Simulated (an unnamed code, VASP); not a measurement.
**One calculation of V2Co, two programs**

```
V Co
1.0
     0.00000    3.35862    3.35862
     3.35862    0.00000    3.35862
     3.35862    3.35862    0.00000
V Co
4 2
Direct
  0.12500 0.12500 0.12500
  0.62500 0.12500 0.12500
  0.12500 0.12500 0.62500
  0.12500 0.62500 0.12500
  0.50000 0.50000 0.50000
  0.75000 0.75000 0.75000
```

Alike in both runs: functional PBE; k mesh 10 × 10 × 10; occupations gaussian, width 0.1 eV; no spin polarisation.

The unnamed code relaxed the structure, and its values are those at the end. VASP's run is a single point on that final structure, the one shown.

|  | VASP | unnamed code |
| --- | --- | --- |
| version | VASP 6.6.1 | unnamed code |
| potentials or method | VASP PAW PBE potentials, release 64 (V_sv, Co) | scalar-relativistic, plane waves, PAW |
| plane-wave cutoff (eV) | 520 | 420 |
| valence electrons in the cell | 70 | 86 |

|  | VASP | unnamed code | unnamed code less VASP |
| --- | --- | --- | --- |
| gap on the k mesh at the Fermi level (eV) | none | none | - |
| pressure (GPa) | 0.5 | 0.0 | -0.50 |

A gap of «none» marks a metal or a gap that the smearing closes. VASP's potentials hold 70 valence electrons a cell and the unnamed code's 86, so a difference there can come from the potentials and not from the codes.

How long it took:

|  | unnamed code | VASP |
| --- | --- | --- |
| wall time | 43 s | not given |
| run on | 1 thread | 1 core |
| processor | Arm Neoverse V1 | virtual AMD Turin |
| launch command | `dft run input.yaml --threads 1 --pin off --max-ram 2560MiB --backend cpu --events-out ev --progress --plain --runs-dir out` | `mpirun -np 1 vasp_std > vasp.out` |

Each time is that of a single run on a host shared with other jobs, which can slow it. The unnamed code's time covers its whole relaxation, of 3 steps. The unnamed code was a development build.
